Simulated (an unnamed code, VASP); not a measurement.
Two plane-wave programs on CsLa3

File INCAR:

```
ALGO = Normal
EDIFF = 1E-6
ENCUT = 520
GGA = PE
ISIF = 2
ISMEAR = 0
LASPH = T
LCHARG = T
LELF = T
LREAL = F
LVHAR = T
LWAVE = F
NBANDS = 52
NELM = 100
PREC = Accurate
SIGMA = 0.1
```

Contents of KPOINTS:

```
k-points
0
Gamma
  3 3 4
```

Contents of POSCAR:

```
CsLa3
1.0
    7.1596956100      0.0000000000      0.0000000000
   -3.5798478000      6.2004782800      0.0000000000
    0.0000000000      0.0000000000      6.3218560300
Cs La
2 6
Direct
    0.0000000000      0.0000000000      0.0000000000
    0.0000000000      0.0000000000      0.5000000000
    0.0000000000      0.3046376400      0.2500000000
    0.6953623600      0.0000000000      0.7500000000
    0.0000000000      0.6953623600      0.7500000000
    0.3046376400      0.0000000000      0.2500000000
    0.6953623600      0.6953623600      0.2500000000
    0.3046376400      0.3046376400      0.7500000000
```

Input for the unnamed code:

```yaml
crystal:
  lattice:
    - [7.15969561, 0.0, 0.0]
    - [-3.5798478, 6.20047828, 0.0]
    - [0.0, 0.0, 6.32185603]
  atoms:
    - { symbol: Cs, position: [0.0, 0.0, 0.0] }
    - { symbol: Cs, position: [0.0, 0.0, 0.5] }
    - { symbol: La, position: [0.0, 0.30463764, 0.25] }
    - { symbol: La, position: [0.69536236, 0.0, 0.75] }
    - { symbol: La, position: [0.0, 0.69536236, 0.75] }
    - { symbol: La, position: [0.30463764, 0.0, 0.25] }
    - { symbol: La, position: [0.69536236, 0.69536236, 0.25] }
    - { symbol: La, position: [0.30463764, 0.30463764, 0.75] }
basis:
  ecutwfc: 420
kpoints:
  mp_grid: { grid: [3, 3, 4] }
hamiltonian:
  xc: pbe
scf:
  occupations: { method: gaussian, width: 0.1 }
  lower_state_search: "off"
output:
  forces: true
  stress: true
  eigenvalues: true
```

Change from the starting cell: species swapped into the RuBr3 type (P6_3/mcm, No. 193).

Alike in both runs: task single point; functional PBE; k mesh 3 × 3 × 4; occupations gaussian, width 0.1 eV; no spin polarisation.

```csv
,VASP,unnamed code
version,VASP 6.6.1,unnamed code
potentials or method,"VASP PAW PBE potentials, release 64 (Cs_sv, La)","scalar-relativistic, plane waves, PAW"
plane-wave cutoff (eV),520,420
valence electrons in the cell,84,84
```

VASP gave:

| Quantity | Value |
| --- | --- |
| gap on the k mesh at the Fermi level (eV) | none |
| pressure (GPa) | 20.9 |
| traceless stress, the component that is largest in VASP (GPa) | 7.62 |
| rms of the force components (eV/Å) | 2.785 |

Problem. Estimate the unnamed code's values.

Solution. gap on the k mesh at the Fermi level (eV): none; pressure (GPa): 19.7; traceless stress, the component that is largest in VASP (GPa): 7.13; rms of the force components (eV/Å): 2.656.

Atom by atom the forces differ by 0.129 eV/Å (rms over components). A gap of «none» marks a metal or a gap that the smearing closes. The functional is the same, so the differences come from potentials, cutoffs and numerics.

Neither program's run includes spin-orbit coupling.

Cost of the runs:

- unnamed code: 16 s of wall time on 1 thread of an Arm Neoverse V1, started by `dft run input.yaml --threads 1 --pin off --max-ram 2560MiB --backend cpu --events-out ev --progress --plain --runs-dir out`.

Each time is that of a single run on a host shared with other jobs, which can slow it. A run may also have computed things that aren't shown. The unnamed code was a development build.
